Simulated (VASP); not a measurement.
Set up this calculation in VASP 6.6.1, as the native input.

```
Task                                : relaxation of the atoms
Functional                          : PBE
Dispersion                          : D3(BJ)
Potentials or basis                 : VASP PAW PBE potentials, release 64 (C)
Cutoff                              : 520 eV
k mesh                              : 15 × 15 × 1
Occupations                         : gaussian, width 0.1 eV
Spin                                : no spin polarisation
Dipole correction                   : yes
Atoms held fixed (from 0)           : [0]
Further INCAR settings              : ALGO = Normal; EDIFF = 1e-06; IBRION = 2; EDIFFG = -0.003; NSW = 40
Atoms held along some axes (from 0) : atom 1 along a and b; atom 2 along a and b; atom 3 along a and b
```

The structure of C lies in POSCAR:

```
C
1.0
    2.4657189589      0.0000000000      0.0000000000
   -1.2328594795      2.1353752570      0.0000000000
    0.0000000000      0.0000000000     17.5000000000
C
4
Selective dynamics
Direct
    0.3333333333      0.6666666667      0.2571429257  F F F
    0.6666666667      0.3333333333      0.2571426191  F F T
    0.5000000000      1.0000000000      0.4546391205  F F T
    0.8333333333      0.6666666667      0.4546391205  F F T
```

This cell differs from its parent crystal: layers slid over each other.

One way to write it, as run:

INCAR

```
SYSTEM = C
  ALGO = Normal
  DIPOL = 0.5 0.5 0.356
  EDIFF = 1E-6
  EDIFFG = -0.003
  ENCUT = 520
  GGA = PE
  IBRION = 2
  IDIPOL = 3
  ISIF = 2
  ISMEAR = 0
  IVDW = 12
  LASPH = .TRUE.
  LCHARG = .FALSE.
  LDIPOL = .TRUE.
  LREAL = .FALSE.
  LWAVE = .FALSE.
  NELM = 80
  NSW = 40
  PREC = Accurate
  SIGMA = 0.1
```

KPOINTS

```
k-points
0
G
  15 15 1
  0 0 0
```

Potentials or basis: VASP PAW PBE potentials, release 64 (C).

The run is started by

```bash
$ cat potpaw_PBE.64/C/POTCAR > POTCAR
$ mpirun -np 1 vasp_std > vasp.out
```

It gave:

The energy gained by relaxing is 0.0 meV/atom. The ionic steps are 19 and the dispersion energy per atom is -0.117 eV.

Caveat: the cell differs from its parent crystal (layers slid over each other).

It took 9.9 min on 1 thread of Intel(R) Xeon(R) Processor (Emerald Rapids), on a shared host, peak memory 0.23 GiB.
